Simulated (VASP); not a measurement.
A run of VASP 6.6.1:

INCAR

```
PREC = Accurate
ENCUT = 500
EDIFF = 1E-6
ISMEAR = -1
SIGMA = 0.1
LREAL = False
LASPH = True
NELM = 120
ALGO = Normal
ISIF = 2
LWAVE = False
LCHARG = False
GGA = PS
NBANDS = 14
GGA_COMPAT = False
```

The input KPOINTS:

```
regular mesh
0
Gamma
  7 7 7
```

Contents of POSCAR:

```
AlPt
1.0
    3.0915460000      0.0000000000      0.0000000000
    0.0000000000      3.0915460000      0.0000000000
    0.0000000000      0.0000000000      3.0915460000
Al Pt
1 1
Direct
    0.0000000000      0.0000000000      0.0000000000
    0.5000000000      0.5000000000      0.5000000000
```

Potentials or basis: VASP PAW PBE potentials, release 64 (Al, Pt).

Run with:

```bash
$ cat potpaw_PBE.64/Al/POTCAR potpaw_PBE.64/Pt/POTCAR > POTCAR
$ mpirun -np 1 vasp_std > vasp.out
```

Hardware: 1 thread of Intel Xeon 8481C, on a shared host.

Task: How long does it take, and how much memory?

Result: Wall time 5.6 s on 1 thread of Intel Xeon 8481C (shared host), peak memory 0.14 GiB. Counts: scf iterations 11, k points 20.
